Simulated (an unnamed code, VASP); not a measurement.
# Two plane-wave programs on ZnInGaO4

File INCAR:

```
PREC = Accurate
ENCUT = 520
EDIFF = 1E-7
ISMEAR = 0
SIGMA = 0.1
LREAL = F
LASPH = T
NELM = 100
ALGO = Normal
ISIF = 2
LWAVE = F
LCHARG = F
GGA = PE
NBANDS = 40
```

File KPOINTS:

```
regular mesh
0
Gamma
  6 6 6
```

File POSCAR:

```
ZnInGaO4
1.0
    1.6803268679      0.9701371695      8.7134054620
   -1.6803268679      0.9701371695      8.7134054620
    0.0000000000     -1.9402743390      8.7134054620
Zn In Ga O
1 1 1 4
Direct
    0.2183820000      0.2183820000      0.2183820000
    0.0027680000      0.0027680000      0.0027680000
    0.7870340000      0.7870340000      0.7870340000
    0.2951430000      0.2951430000      0.2951430000
    0.7113580000      0.7113580000      0.7113580000
    0.1217170000      0.1217170000      0.1217170000
    0.8635990000      0.8635990000      0.8635990000
```

Input for the unnamed code:

```yaml
crystal:
  lattice:
    - [1.6803268679, 0.9701371695, 8.713405462]
    - [-1.6803268679, 0.9701371695, 8.713405462]
    - [0.0, -1.940274339, 8.713405462]
  atoms:
    - { symbol: Zn, position: [0.218382, 0.218382, 0.218382] }
    - { symbol: In, position: [0.002768, 0.002768, 0.002768] }
    - { symbol: Ga, position: [0.787034, 0.787034, 0.787034] }
    - { symbol: O, position: [0.295143, 0.295143, 0.295143] }
    - { symbol: O, position: [0.711358, 0.711358, 0.711358] }
    - { symbol: O, position: [0.121717, 0.121717, 0.121717] }
    - { symbol: O, position: [0.863599, 0.863599, 0.863599] }
basis:
  ecutwfc: 420
kpoints:
  mp_grid: { grid: [6, 6, 6] }
hamiltonian:
  xc: pbe
  pseudopotentials: { kind: paw }
scf:
  occupations: { method: gaussian, width: 0.1 }
output:
  forces: true
  stress: true
  eigenvalues: true
```

Alike in both runs: task single point; functional PBE; k mesh 6 × 6 × 6; occupations gaussian, width 0.1 eV; no spin polarisation.

|  | VASP | unnamed code |
| --- | --- | --- |
| version | VASP 6.6.1 | unnamed code |
| potentials or method | VASP PAW PBE potentials, release 64 (Zn, In_d, Ga_d, O) | scalar-relativistic, plane waves, PAW |
| plane-wave cutoff (eV) | 520 | 420 |
| valence electrons in the cell | 62 | 62 |

The unnamed code gave:

| Property | Result |
| --- | --- |
| gap on the k mesh at the Fermi level (eV) | 1.06 |
| least direct gap on the mesh (eV) | 1.06 |
| pressure (GPa) | -0.6 |
| traceless stress, the component that is largest in VASP (GPa) | -0.08 |
| rms of the force components (eV/Å) | 0.023 |

**Question.** Which values does VASP return?

**Answer.** gap on the k mesh at the Fermi level (eV): 1.05; least direct gap on the mesh (eV): 1.05; pressure (GPa): 0.0; traceless stress, the component that is largest in VASP (GPa): -0.06; rms of the force components (eV/Å): 0.025.

Atom by atom the forces differ by 0.004 eV/Å (rms over components). The functional is the same, so the differences come from potentials, cutoffs and numerics.

Cost of the runs:

- unnamed code: 9 s of wall time on 1 thread of an Arm Neoverse V1, started by `dft run input.yaml --threads 1 --pin off --max-ram 3072MiB --backend cpu --events-out ev --progress --plain --runs-dir out`.

Each time is that of a single run on a host shared with other jobs, which can slow it. A time includes anything else that the run computed. The unnamed code was a development build.
